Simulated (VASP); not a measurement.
A run of VASP 6.6.1 is set up as follows.

Contents of INCAR:

```
PREC = Accurate
ENCUT = 520
EDIFF = 1E-7
ISMEAR = -1
SIGMA = 0.15
LREAL = F
LASPH = T
NELM = 60
ALGO = Fast
ISIF = 2
LWAVE = F
LCHARG = F
GGA = CA
NBANDS = 17
```

The input KPOINTS:

```
regular mesh
0
Gamma
  18 18 18
```

The input POSCAR:

```
Al2Ru
1.0
   -1.5382975371      1.5382975371      4.1336283451
    1.5382975371     -1.5382975371      4.1336283451
    1.5382975371      1.5382975371     -4.1336283451
Al Ru
2 1
Direct
    0.6594943846      0.6594943846      0.0000000000
    0.3405056154      0.3405056154      0.0000000000
    0.0000000000      0.0000000000      0.0000000000
```

Potentials or basis: VASP PAW LDA potentials, release 64 (Al, Ru_pv).

Launch:

```sh
$ cat potpaw_LDA.64/Al/POTCAR potpaw_LDA.64/Ru_pv/POTCAR > POTCAR
$ mpirun -np 1 vasp_std > vasp.out
```

Estimate the band gap on the k mesh.

zero (bands 10 and 11 overlap by 0.19 eV).

Estimate the pressure.

5.5 GPa.

What does it give for the largest force?

0.018 eV/Å.

Forces on the atoms (eV/Å):
```
Al   0.000  0.000  0.018
Al   0.000  0.000 -0.018
Ru   0.000  0.000  0.000
```

Caveat: the cell stands under pressure.

Cost: the LDA single point behind this (3 atoms in its input) took 6.5 min on one MPI rank of AMD EPYC 9R45 (Zen 5). The host was shared, so the time is rough.
